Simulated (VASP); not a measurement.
Sr: relaxation of cell and atoms with PBEsol

Crystal: Sr.

```
Sr
1.0
     4.22147    0.00000    0.00000
    -2.11074    3.65590    0.00000
     0.00000    0.00000    6.92269
Sr
2
Direct
  0.33333 0.66667 0.25000
  0.66667 0.33333 0.75000
```

This isn't the form of Sr at room conditions, which is fcc.

```yaml
Program: VASP 6.6.1
Task: relaxation of cell and atoms
Functional: PBEsol
Potentials_or_basis: VASP PAW PBE potentials, release 64 (Sr_sv)
Cutoff: 600 eV
k_mesh: 12 × 12 × 6
Occupations: gaussian, width 0.1 eV
Spin: no spin polarisation
Target_pressure: -2 GPa
Dipole_correction: no
Further_INCAR_settings: ALGO = Fast; EDIFF = 1e-06; IBRION = 2; EDIFFG = -0.008; NSW = 70; ISIF = 3
```

| Quantity | Value |
| --- | --- |
| Relaxed volume | 66.67 Å³/atom |
| Relaxed cell | a = 4.546 Å, b = 4.546 Å, c = 7.451 Å, α = 90.00°, β = 90.00°, γ = 120.00° |
| Space group after relaxing (to 0.1 Å) | P6_3/mmc (No. 194) |
| Energy change on relaxing (the run minimises the enthalpy) | +103.5 meV/atom |
| Ionic steps | 6 |
| Pressure after relaxing | -2.0 GPa |
| Band gap on the k mesh | zero (bands 10 and 11 overlap by 0.35 eV) |

The path:
```
step  energy change (eV)  largest force (eV/Å)  pressure (GPa)  volume (Å³)
   1              0.0000                0.0000           -0.21       106.84
   2              0.0390                0.0000           -1.06       116.32
   3              0.1656                0.0000           -1.86       129.90
   4              0.2004                0.0000           -1.97       132.80
   5              0.2086                0.0000           -2.01       133.46
   6              0.2070                0.0000           -2.00       133.33
```

Final structure:
```
Sr
1.0
     4.54576    0.00000    0.00000
    -2.27288    3.93674    0.00000
     0.00000    0.00000    7.45055
Sr
2
Cartesian
  0.0000 2.6245 1.8626
  2.2729 1.3122 5.5879
```

Levels at points of the mesh, in eV from the Fermi level:
```tsv
k point	band 7	band 8	band 9	band 10	band 11	band 12	band 13	band 14
(0.00, 0.00, 0.00)	-18.87	-18.87	-3.37	-1.08	-0.12	2.06	2.08	2.08
(0.50, 0.00, 0.00)	-18.89	-18.88	-1.11	-0.59	0.20	0.30	1.12	1.59
(0.00, 0.00, 0.50)	-18.88	-18.88	-2.57	-2.57	1.17	1.17	2.08	2.08
(0.50, 0.00, 0.50)	-18.89	-18.89	-0.72	-0.72	0.09	0.09	1.24	1.24
```

Run time: 6.4 min on 1 thread of Intel(R) Xeon(R) Platinum 8559C (Emerald Rapids), with other jobs on the host, peak memory 0.36 GiB.

Caveat: the cell is relaxed towards a set pressure, so the run minimises the enthalpy, not the energy; the volume moved by over 15 % at a fixed basis, so the end points are rough; the PAW data sets were made with another functional, which shifts forces and pressure a little. Zero-point motion and thermal expansion aren't in these numbers.
